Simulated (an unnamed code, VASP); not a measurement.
YCdNO: VASP beside the unnamed code

```
Cd O Y N
1.0
     3.46912    0.00000    0.00000
     0.00000    3.46912    0.00000
     0.00000    0.00000    9.55840
Cd O Y N
2 2 2 2
Direct
  0.00000 0.00000 0.99597
  0.50000 0.50000 0.24626
  0.50000 0.50000 0.00039
  0.00000 0.00000 0.24185
  0.00000 0.00000 0.48883
  0.50000 0.50000 0.75340
  0.50000 0.50000 0.49867
  0.00000 0.00000 0.74357
```

Alike in both runs: functional PBE; k mesh 8 × 8 × 4; occupations gaussian, width 0.03 eV; no spin polarisation.

The unnamed code relaxed the structure, and its values are those at the end. VASP's run is a single point on that final structure, the one shown.

|  | VASP | unnamed code |
| --- | --- | --- |
| version | VASP 6.6.1 | unnamed code |
| potentials or method | VASP PAW PBE potentials, release 64 (Cd, O, Y_sv, N) | scalar-relativistic, plane waves, PAW |
| plane-wave cutoff (eV) | 520 | 420 |
| valence electrons in the cell | 68 | 84 |

```csv
,VASP,unnamed code,unnamed code less VASP
gap on the k mesh at the Fermi level (eV),0.20,0.21,+0.009
least direct gap on the mesh (eV),0.21,0.22,+0.009
rms of the force components (eV/Å),0.019,0.007,-0.0122
```

With one functional, cell and mesh, what is left measures potentials, basis and numerics. VASP's potentials hold 68 valence electrons a cell and the unnamed code's 84, so a difference there can come from the potentials and not from the codes.

Time and hardware:

|  | VASP | unnamed code |
| --- | --- | --- |
| wall time | not given | 25 s |
| run on | 1 core | 2 threads |
| processor | Intel Xeon 8259CL | AMD EPYC 7R13 (Zen 3) |
| launch command | `mpirun -np 1 vasp_std > vasp.out` | `dft run input.yaml --threads 2 --pin off --max-ram 32768MiB --backend cpu --events-out ev --progress --plain --runs-dir out` |

Each run was timed once on a shared host, so it is rough. The unnamed code's time covers its whole relaxation, of 4 steps. The unnamed code was a development build. These times show the scale of the cost.
